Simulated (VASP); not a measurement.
# Nb4SiSb2 (I4/mcm) in VASP: single point with PBE

Aim: the single point of Nb4SiSb2 with PBE.

Program: VASP 6.6.1. These are calculated values, not measurements. Logs are shortened: lines on timing, memory, paths and dates and some standing lists are left out, and cuts for length are marked.

### 1 The cell of the first run

It takes space group I4/mcm (No. 140, tetragonal). The conventional cell has a = 10.364 Å, b = 10.364 Å, c = 4.915 Å, α = 90.00°, β = 90.00°, γ = 90.00°. Within 3.5 Å of Nb (site symmetry m) lie 2 Si at 2.63 Å and 4 Sb at 2.82 to 2.98 Å and 7 Nb at 3.03 to 3.28 Å. Si (site symmetry 422) has 2 Si at 2.46 Å and 8 Nb at 2.63 Å within 3.2 Å. Sb (site symmetry m2m) has 8 Nb at 2.82 to 2.98 Å and 7 Sb at 3.81 to 4.11 Å and 4 Si at 4.19 Å within 4.2 Å.

### 2 Single point, PBE

File INCAR:

```
SYSTEM = Nb4SiSb2
PREC = Accurate
ENCUT = 500
EDIFF = 1E-6
ISMEAR = 0
SIGMA = 0.1
LREAL = .False.
LASPH = .True.
NELM = 120
ALGO = Normal
ISIF = 2
LWAVE = .False.
LCHARG = .True.
GGA = PE
LELF = .True.
LVHAR = .True.
NBANDS = 79
GGA_COMPAT = .False.
```

File KPOINTS:

```
regular mesh
0
Gamma
  4 4 4
  0 0 0
```

File POSCAR:

```
Nb4SiSb2
1.0
   -5.1819000000      5.1819000000      2.4575500000
    5.1819000000     -5.1819000000      2.4575500000
    5.1819000000      5.1819000000     -2.4575500000
Nb Si Sb
8 2 4
Direct
    0.0853000000      0.7930500000      0.8783500000
    0.9147000000      0.2069500000      0.1216500000
    0.7930500000      0.9147000000      0.7077500000
    0.2069500000      0.0853000000      0.2922500000
    0.4147000000      0.2930500000      0.7077500000
    0.5853000000      0.7069500000      0.2922500000
    0.7069500000      0.4147000000      0.1216500000
    0.2930500000      0.5853000000      0.8783500000
    0.2500000000      0.2500000000      0.0000000000
    0.7500000000      0.7500000000      0.0000000000
    0.8596300000      0.6403700000      0.5000000000
    0.1403700000      0.3596300000      0.5000000000
    0.6403700000      0.1403700000      0.7807400000
    0.3596300000      0.8596300000      0.2192600000
```

Potentials or basis: VASP PAW PBE potentials, release 64 (Nb_sv, Si, Sb).

The run is started by

```bash
> cat potpaw_PBE.64/Nb_sv/POTCAR potpaw_PBE.64/Si/POTCAR potpaw_PBE.64/Sb/POTCAR > POTCAR
> mpirun -np 1 vasp_std > vasp.out
```

OUTCAR:

```text
SYSTEM = Nb4SiSb2
   PREC = Accurate
   ENCUT = 500
   EDIFF = 1E-6
   ISMEAR = 0
   LREAL = .False.
   LASPH = .True.
   NELM = 120
   ISIF = 2
   GGA = PE

 ion  position               nearest neighbor table
   1  0.085  0.793  0.878-   9 2.63  10 2.63  11 2.82  14 2.93  13 2.98  13 2.98   5 3.03   5 3.03
                             7 3.04   7 3.04   8 3.04
   2  0.915  0.207  0.122-  10 2.63   9 2.63  12 2.82  13 2.93  14 2.98  14 2.98   6 3.03   6 3.03
                             8 3.04   8 3.04   7 3.04
   3  0.793  0.915  0.708-   9 2.63  10 2.63  13 2.82  11 2.93  12 2.98  12 2.98   8 3.03   8 3.03
                             5 3.04   5 3.04   6 3.04
   4  0.207  0.085  0.292-  10 2.63   9 2.63  14 2.82  12 2.93  11 2.98  11 2.98   7 3.03   7 3.03
                             6 3.04   6 3.04   5 3.04
   5  0.415  0.293  0.708-  10 2.63   9 2.63  13 2.82  12 2.93  11 2.98  11 2.98   1 3.03   1 3.03
                             3 3.04   3 3.04   4 3.04
   6  0.585  0.707  0.292-   9 2.63  10 2.63  14 2.82  11 2.93  12 2.98  12 2.98   2 3.03   2 3.03
                             4 3.04   4 3.04   3 3.04
   7  0.707  0.415  0.122-   9 2.63  10 2.63  11 2.82  13 2.93  14 2.98  14 2.98   4 3.03   4 3.03
                             1 3.04   1 3.04   2 3.04
   8  0.293  0.585  0.878-  10 2.63   9 2.63  12 2.82  14 2.93  13 2.98  13 2.98   3 3.03   3 3.03
                             2 3.04   2 3.04   1 3.04
   9  0.250  0.250  0.000-  10 2.46  10 2.46   1 2.63   7 2.63   2 2.63   8 2.63   3 2.63   6 2.63
[... 7 lines left out ...]
  13  0.640  0.140  0.781-   3 2.82   5 2.82   2 2.93   7 2.93   8 2.98   1 2.98   8 2.98   1 2.98

  14  0.360  0.860  0.219-   4 2.82   6 2.82   1 2.93   8 2.93   2 2.98   7 2.98   2 2.98   7 2.98

  LATTYP: Found a body centered tetragonal cell.
 ALAT       =    10.3638000000
 C/A-ratio  =     0.4742565468

  Lattice vectors:

 A1 = (  -5.1819000000,   5.1819000000,   2.4575500000)
 A2 = (   5.1819000000,  -5.1819000000,   2.4575500000)
 A3 = (   5.1819000000,   5.1819000000,  -2.4575500000)

Analysis of symmetry for initial positions (statically):
=====================================================================
 Subroutine PRICEL returns:
 Original cell was already a primitive cell.

 Routine SETGRP: Setting up the symmetry group for a
 body centered tetragonal supercell.

 Subroutine GETGRP returns: Found 16 space group operations
 (whereof  8 operations were pure point group operations)
 out of a pool of 16 trial point group operations.

The static configuration has the point symmetry C_4h.
 The point group associated with its full space group is D_4h.

Analysis of symmetry for dynamics (positions and initial velocities):
=====================================================================
 Subroutine PRICEL returns:
 Original cell was already a primitive cell.

 Routine SETGRP: Setting up the symmetry group for a
 body centered tetragonal supercell.

 Subroutine GETGRP returns: Found 16 space group operations
 (whereof  8 operations were pure point group operations)
 out of a pool of 16 trial point group operations.

The dynamic configuration has the point symmetry C_4h.
 The point group associated with its full space group is D_4h.

 Subroutine INISYM returns: Found 16 space group operations
 (whereof  8 operations are pure point group operations),
 and found     1 'primitive' translations

----------------------------------------------------------------------------------------

                                     Primitive cell

  volume of cell :     263.9614

  direct lattice vectors                    reciprocal lattice vectors
    -5.181900000  5.181900000  2.457550000     0.000000000  0.096489705  0.203454660
     5.181900000 -5.181900000  2.457550000     0.096489705  0.000000000  0.203454660
     5.181900000  5.181900000 -2.457550000     0.096489705  0.096489705  0.000000000

  length of vectors
     7.729406654  7.729406654  7.729406654     0.225175624  0.225175624  0.136457049

  position of ions in fractional coordinates (direct lattice)
     0.085300000  0.793050000  0.878350000
     0.914700000  0.206950000  0.121650000
     0.793050000  0.914700000  0.707750000
     0.206950000  0.085300000  0.292250000
     0.414700000  0.293050000  0.707750000
     0.585300000  0.706950000  0.292250000
[... 43 lines left out ...]

  Shift w.r.t. Gamma in fractional coordinates (k-lattice)
     0.000000000  0.000000000  0.000000000

 Subroutine IBZKPT returns following result:
 ===========================================

 Found     13 irreducible k-points:

 Following reciprocal coordinates:
            Coordinates               Weight
  0.000000  0.000000  0.000000      1.000000
  0.250000  0.000000  0.000000      8.000000
  0.500000  0.000000  0.000000      4.000000
  0.250000  0.250000  0.000000      8.000000
  0.500000  0.250000  0.000000     16.000000
 -0.250000  0.250000  0.000000      4.000000
  0.500000  0.500000  0.000000      2.000000
  0.250000  0.250000  0.250000      2.000000
 -0.250000  0.250000  0.250000      4.000000
  0.500000  0.500000  0.250000      4.000000
 -0.250000  0.500000  0.250000      8.000000
 -0.250000 -0.250000  0.250000      2.000000
  0.500000  0.500000  0.500000      1.000000
   k-points           NKPTS =     13   k-points in BZ     NKDIM =     13   number of bands    NBANDS=     79
   number of dos      NEDOS =    301   number of ions     NIONS =     14
   total plane-waves  NPLWV = 175616
   dimension x,y,z NGX =    56 NGY =   56 NGZ =   56
   dimension x,y,z NGXF=   112 NGYF=  112 NGZF=  112
   ions per type =               8   2   4
   NGX,Y,Z   is equivalent  to a cutoff of  12.04, 12.04, 12.04 a.u.
   NGXF,Y,Z  is equivalent  to a cutoff of  24.09, 24.09, 24.09 a.u.
 SYSTEM =  Nb4SiSb2
   PREC   = accura    normal or accurate (medium, high low for compatibility)
   ISTART =      0    job   : 0-new  1-cont  2-samecut
   ICHARG =      2    charge: 1-file 2-atom 10-const
   ISPIN  =      1    spin polarized calculation?
   LNONCOLLINEAR =      F non collinear calculations
   LSORBIT =      F    spin-orbit coupling
   LASPH  =      T    aspherical Exc in radial PAW
   ENCUT  =  500.0 eV  36.75 Ry    6.06 a.u.  14.09 14.09 14.09*2*pi/ulx,y,z
   NELM   =    120;   NELMIN=  2; NELMDL= -5     # of ELM steps
   EDIFF  = 0.1E-05   stopping-criterion for ELM
   LREAL  =      F    real-space projection
   EDIFFG = 0.1E-04   stopping-criterion for IOM
   NSW    =      0    number of steps for IOM
   IBRION =     -1    ionic relax: 0-MD 1-quasi-New 2-CG
   NFREE  =      0    steps in history (QN), initial steepest desc. (CG)
   ISIF   =      2    stress and relaxation
   ISYM   =      2    0-nonsym 1-usesym 2-fastsym
   POTIM  = 0.5000    time-step for ionic-motion
   TEBEG  =    0.0;   TEEND  =   0.0 temperature during run
   PSTRESS=    0.0 pullay stress
   NELECT =     132.0000    total number of electrons
   NUPDOWN=      -1.0000    fix difference up-down
   EMIN   =  10.00;   EMAX   =-10.00  energy-range for DOS
   EFERMI =   0.00;   METHOD = LEGACY
   ISMEAR =     0;   SIGMA  =   0.10  broadening in eV -4-tet -1-fermi 0-gaus
   EFERMI_NEDOS =   21; number of points for ismear=-14 and -15
   IALGO  =     38    algorithm
   IMIX   =      4    mixing-type and parameters
     AMIX     =   0.40;   BMIX     =  1.00
     AMIX_MAG =   1.60;   BMIX_MAG =  1.00
  volume/ion in A,a.u.               =      18.85       127.24
  Fermi-wavevector in a.u.,A,eV,Ry     =   1.299429  2.455565 22.973664  1.688517
  Thomas-Fermi vector in A             =   2.430694
   LORBIT       =      0    0 simple, 1 ext, 2 COOP (PROOUT), +10 PAW based schemes
   GGA     = PE    functional components
   LHFCALC =     F    Hartree Fock is set to
   AEXX    =    0.0000 exact exchange contribution
   IVDW    =     0    specifies the selected vdW correction
   LEPSILON=     F    determine dielectric tensor
   LRPA    =     F    only Hartree local field effects (RPA)
 non-spin polarized calculation
 Gauss-broadening in eV      SIGMA  =   0.10
  energy-cutoff  :      500.00
  volume of cell :      263.96
 maximum number of plane-waves:      6736
   NGX = 29   NGY = 29   NGZ = 29

 number of electron     131.9999996 magnetization

 Free energy of the ion-electron system (eV)
  ---------------------------------------------------
  ext. energy  EPLUGINS =         0.00000000
  ---------------------------------------------------
  free energy    TOTEN  =      -115.46078438 eV

  energy without entropy =     -115.40588438  energy(sigma->0) =     -115.43333438

 E-fermi :  11.2280     XC(G=0): -11.7284

 val. band max:       11.2232800295   @ k =   0.5000   0.5000   0.5000
 cond. band min:      11.2666812057   @ k =  -0.2500   0.2500   0.0000
 fundamental gap:      0.0434011763
 Fermi energy:        11.2279965418

 k-point     1 :       0.0000    0.0000    0.0000
  band No.  band energies     occupation
      1     -43.8814      2.00000
      2     -43.8336      2.00000
      3     -43.8336      2.00000
      4     -43.8041      2.00000
      5     -43.7805      2.00000
      6     -43.7714      2.00000
[... 1042 lines left out ...]
     77      12.9633      0.00000
     78      12.9805      0.00000
 [bands above 78 left out]

------------------------ aborting loop because EDIFF is reached ----------------------------------------

  FORCE on cell =-STRESS in cart. coord.  units (eV):
  Direction    XX          YY          ZZ          XY          YZ          ZX
  --------------------------------------------------------------------------------------
  -------------------------------------------------------------------------------------
  Total        4.8743012      4.8743012      5.5648324      0.0000000     -0.0000000      0.0000000
  in kB       29.5857465     29.5857465     33.7770926      0.0000000     -0.0000000      0.0000000
  external PRESSURE =      30.9828619 kB  Pullay stress =       0.0000000 kB

 VOLUME and BASIS-vectors are now :
 -----------------------------------------------------------------------------
  energy-cutoff  :      500.00
  volume of cell :      263.96
      direct lattice vectors                 reciprocal lattice vectors
    -5.181900000  5.181900000  2.457550000     0.000000000  0.096489705  0.203454660
     5.181900000 -5.181900000  2.457550000     0.096489705  0.000000000  0.203454660
     5.181900000  5.181900000 -2.457550000     0.096489705  0.096489705  0.000000000

 POSITION                                       TOTAL-FORCE (eV/Angst)
 -----------------------------------------------------------------------------------
      8.21901      0.88403      0.00000         0.116722      0.088516     -0.000000
     -3.03711      4.29787      2.45755        -0.116722     -0.088516     -0.000000
      4.29787      3.03711      2.45755        -0.088516      0.116722      0.000000
      0.88403      2.14479     -0.00000         0.088516     -0.116722     -0.000000
      3.03711      4.29787      0.00000         0.116722     -0.088516      0.000000
      2.14479      0.88403      2.45755        -0.116722      0.088516     -0.000000
     -0.88403      2.14479      2.45755        -0.088516     -0.116722      0.000000
      6.06593      3.03711      0.00000         0.088516      0.116722      0.000000
      0.00000      0.00000      1.22877         0.000000      0.000000     -0.000000
      0.00000      0.00000      3.68633         0.000000      0.000000     -0.000000
      1.45477      3.72713      2.45755        -0.086551      0.086551      0.000000
      3.72713      1.45477      0.00000         0.086551     -0.086551     -0.000000
      1.45477      6.63667     -0.00000        -0.086551     -0.086551     -0.000000
      3.72713     -1.45477      2.45755         0.086551      0.086551      0.000000
 -----------------------------------------------------------------------------------
    total drift:                                0.000000      0.000000      0.000000

  FREE ENERGIE OF THE ION-ELECTRON SYSTEM (eV)
  ---------------------------------------------------
  free  energy   TOTEN  =      -115.4607843820 eV

  energy  without entropy=     -115.4058843766  energy(sigma->0) =     -115.43333438
```

Wall time 8.5 min (1 thread of Intel Xeon (Emerald Rapids), shared host); peak memory 0.52 GiB.

Results:

```yaml
Free_energy: -115.4608 eV
Pressure: 3.1 GPa
Largest_force: 0.146 eV/Å
Band_gap_on_the_k_mesh: zero (bands 66 and 67 overlap by 0.56 eV)
```

Forces in eV/Å, atoms in the order of the input:
```
Nb   0.117  0.089  0.000
Nb  -0.117 -0.089  0.000
Nb  -0.089  0.117  0.000
Nb   0.089 -0.117  0.000
Nb   0.117 -0.089  0.000
Nb  -0.117  0.089  0.000
Nb  -0.089 -0.117  0.000
Nb   0.089  0.117  0.000
Si   0.000  0.000  0.000
Si   0.000  0.000  0.000
Sb  -0.087  0.087  0.000
Sb   0.087 -0.087  0.000
Sb  -0.087 -0.087  0.000
Sb   0.087  0.087  0.000
```

Levels at points of the mesh, in eV from the Fermi level:
```tsv
k point	band 65	band 66	band 67	band 68	band 69	band 70
(0.00, 0.00, 0.00)	-0.62	-0.62	-0.05	-0.05	0.83	0.83
(0.50, 0.00, 0.00)	0.14	0.14	0.40	0.40	0.68	0.68
(0.50, 0.50, 0.00)	-0.65	-0.55	-0.14	0.10	0.38	0.66
(0.50, 0.50, 0.50)	-0.40	0.00	0.00	0.11	0.12	0.57
```

Caveat: the cell stands under pressure; spin-orbit coupling is left out, which moves the levels of the heavy elements.

The gap in the log of VASP goes by the Fermi energy; the results here count the filled bands.